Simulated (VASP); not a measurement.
A run of VASP 6.6.1 is set up as follows.

INCAR

```
PREC = Accurate
ENCUT = 400
EDIFF = 1E-6
ISMEAR = -1
SIGMA = 0.01
LREAL = False
LASPH = True
NELM = 200
ALGO = Normal
ISIF = 2
LWAVE = False
LCHARG = True
ISPIN = 2
MAGMOM = 0.03 0.01 0.03 0.01 0.01 0 0.06 0.04 0 0 0 0 0.05 0.02 0.07 0 0.02 0.01 0.01 0.01 0.03 0.02 0.01
LORBIT = 11
NUPDOWN = 1.0
GGA = CA
LELF = True
LVHAR = True
NELECT = 221.0
NBANDS = 132
GGA_COMPAT = False
```

Contents of KPOINTS:

```
Automatic mesh
0
Gamma
  1 1 1
  0.25 0.25 0.25
```

Contents of POSCAR:

```
In12Se11
1.0
   -3.9736966564      6.8826445028      0.0000000000
  -11.9210899693      0.0000000000      0.0000000000
   -1.9868483282      1.1471074171      8.1298164551
In Se
12 11
Direct
    0.4296648713      0.3081385825      0.3298191349
    0.5219525564      0.3259171206     -0.0134358970
    0.4405470489      0.6358614634      0.3247780723
    0.5242797626      0.6546044830     -0.0211008495
    0.4132739962      0.9818071384      0.3416682876
    0.5139018491      0.9904036870      0.0010061531
    0.9002939971      0.3192587122      0.3376921537
    1.0167596689      0.3185274271     -0.0085030817
    0.9238399877      0.6440408673      0.3483480624
    1.0118995188      0.6621222630      0.0090072698
    0.9367524107      0.9667982925      0.3424934867
    1.0192879623      0.9886607496      0.0007610634
    0.2147399292      0.1143598748      0.8329151255
    0.0511886576      0.0771231008      0.5013175012
    0.2001367512      0.4560934792      0.8491830826
    0.0702908312      0.3989907971      0.4968391606
    0.2086883809      0.7846764056      0.8355206005
    0.0870636488      0.7225749441      0.5053443486
    0.7124852079      0.1148922006      0.8392444838
    0.5715814234      0.0689780282      0.4957102987
    0.7178887091      0.4487298735      0.8217612394
    0.7170861867      0.7844863447      0.8367284870
    0.5579320656      0.7341430484      0.4977392335
```

Potentials or basis: VASP PAW LDA potentials, release 64 (In_d, Se).

Command:

```sh
$ cat potpaw_LDA.64/In_d/POTCAR potpaw_LDA.64/Se/POTCAR > POTCAR
$ mpirun -np 1 vasp_std > vasp.out
```

Estimate the largest force.

0.143 eV/Å.

Forces in eV/Å, atoms in the order of the input:
```
In   0.067 -0.029  0.002
In  -0.019 -0.010 -0.036
In  -0.051 -0.022  0.010
In  -0.017 -0.027 -0.031
In   0.008  0.023  0.035
In  -0.009 -0.013 -0.054
In   0.002  0.080  0.030
In  -0.008  0.000 -0.083
In   0.027  0.011  0.030
In  -0.005  0.000 -0.050
In  -0.005 -0.008  0.030
In  -0.009 -0.010 -0.040
Se   0.010 -0.007  0.113
Se  -0.010  0.008 -0.115
Se   0.006 -0.014  0.115
Se  -0.009 -0.005 -0.102
Se   0.006  0.012  0.110
Se  -0.001 -0.014 -0.115
Se   0.025  0.011  0.120
Se  -0.005 -0.004 -0.106
Se  -0.001  0.005  0.142
Se   0.001  0.010  0.107
Se  -0.004  0.002 -0.113
```

Caveat: the k points lie up to 0.83 Å⁻¹ apart, too coarse for converged energies, forces and pressures; the cell carries a net charge on a neutralising background, which shifts energy and pressure; the total moment is fixed, so each spin has its own Fermi level and the state may be an excited one.

Run time: the LDA single point behind this (23 atoms in its input) took 5.7 min (wall time) on one MPI rank of virtual AMD Turin. The host was shared, so the time is rough.
